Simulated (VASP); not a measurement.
# Ta3AsAu2O13: single point with PBE

Crystal: Ta3AsAu2O13.

```
Ta As Au O
1.0
     5.37835    0.00000    0.00000
    -2.68918    4.65780    0.00000
     0.00000    0.00000    9.44956
Ta As Au O
3 1 2 13
Cartesian
  0.0000 0.0000 1.8340
  0.0000 0.0000 7.6156
  2.6892 1.5526 0.0000
  0.0000 0.0000 4.7248
  0.0000 3.1052 2.5918
  0.0000 3.1052 6.8577
  0.0000 0.0000 0.0000
  -1.3240 4.5241 3.4398
  -0.5668 1.2491 3.4398
  1.8908 3.5424 3.4398
  -1.3240 4.5241 6.0097
  -0.5668 1.2491 6.0097
  1.8908 3.5424 6.0097
  1.1692 1.5569 8.1119
  3.4455 0.2341 8.1119
  3.4529 2.8668 8.1119
  1.1692 1.5569 1.3377
  3.4455 0.2341 1.3377
  3.4529 2.8668 1.3377
```

| Quantity | Value |
| --- | --- |
| Program | VASP 6.6.1 |
| Task | single point |
| Functional | PBE |
| Potentials or basis | VASP PAW PBE potentials, release 64 (Ta_pv, As, Au, O) |
| Cutoff | 520 eV |
| k mesh | 4 × 4 × 2 |
| Occupations | fermi-dirac, width 0.05 eV |
| Spin | no spin polarisation |

```json
{
  "Pressure": "8.9 GPa",
  "Largest force": "0.668 eV/Å",
  "Band gap on the k mesh": "zero (bands 69 and 70 overlap by 0.06 eV)"
}
```

Forces in eV/Å, atoms in the order of the input:
```
Ta   0.000  0.000  0.668
Ta   0.000  0.000 -0.668
Ta   0.000  0.000  0.000
As   0.000  0.000  0.000
Au   0.000  0.000 -0.039
Au   0.000  0.000  0.039
O    0.000  0.000  0.000
O    0.597 -0.032  0.229
O   -0.271  0.534  0.228
O   -0.327 -0.501  0.228
O    0.597 -0.032 -0.229
O   -0.271  0.534 -0.228
O   -0.327 -0.501 -0.228
O   -0.040  0.373 -0.114
O   -0.303 -0.221 -0.114
O    0.343 -0.152 -0.114
O   -0.040  0.373  0.114
O   -0.303 -0.221  0.114
O    0.343 -0.152  0.114
```

Stress tensor (GPa, compression positive):
```
 7.94  0.00  0.00
 0.00  7.94  0.00
 0.00  0.00 10.75
```

Levels at points of the mesh, in eV from the Fermi level:
| k point | band 65 | band 66 | band 67 | band 68 | band 69 | band 70 | band 71 | band 72 | band 73 | band 74 |
| --- | --- | --- | --- | --- | --- | --- | --- | --- | --- | --- |
| (0.00, 0.00, 0.00) | -1.30 | -1.28 | -1.28 | 0.02 | 0.02 | 0.20 | 0.20 | 1.26 | 2.53 | 2.53 |
| (0.50, 0.00, 0.00) | -1.22 | -0.98 | -0.92 | -0.33 | 0.00 | 0.02 | 0.27 | 2.11 | 2.37 | 2.99 |
| (0.00, 0.50, 0.00) | -1.22 | -0.98 | -0.92 | -0.33 | 0.00 | 0.02 | 0.27 | 2.11 | 2.37 | 2.99 |
| (0.50, 0.50, 0.00) | -1.22 | -0.98 | -0.92 | -0.33 | 0.00 | 0.02 | 0.27 | 2.11 | 2.37 | 2.99 |
| (0.00, 0.00, 0.50) | -1.56 | -1.23 | -1.23 | -0.04 | -0.04 | 0.26 | 0.26 | 1.71 | 2.68 | 2.68 |
| (0.50, 0.00, 0.50) | -1.39 | -1.12 | -0.89 | -0.20 | -0.10 | -0.04 | 0.26 | 2.46 | 2.47 | 2.89 |
| (0.00, 0.50, 0.50) | -1.39 | -1.12 | -0.89 | -0.20 | -0.10 | -0.04 | 0.26 | 2.46 | 2.47 | 2.89 |
| (0.50, 0.50, 0.50) | -1.39 | -1.12 | -0.89 | -0.20 | -0.10 | -0.04 | 0.26 | 2.46 | 2.47 | 2.89 |

It took 6.3 min on 1 thread of Intel(R) Xeon(R) 6975P-C (Granite Rapids) (shared host), peak memory 0.48 GiB.

Caveat: the cell stands under pressure; spin-orbit coupling is left out, which moves the levels of the heavy elements.
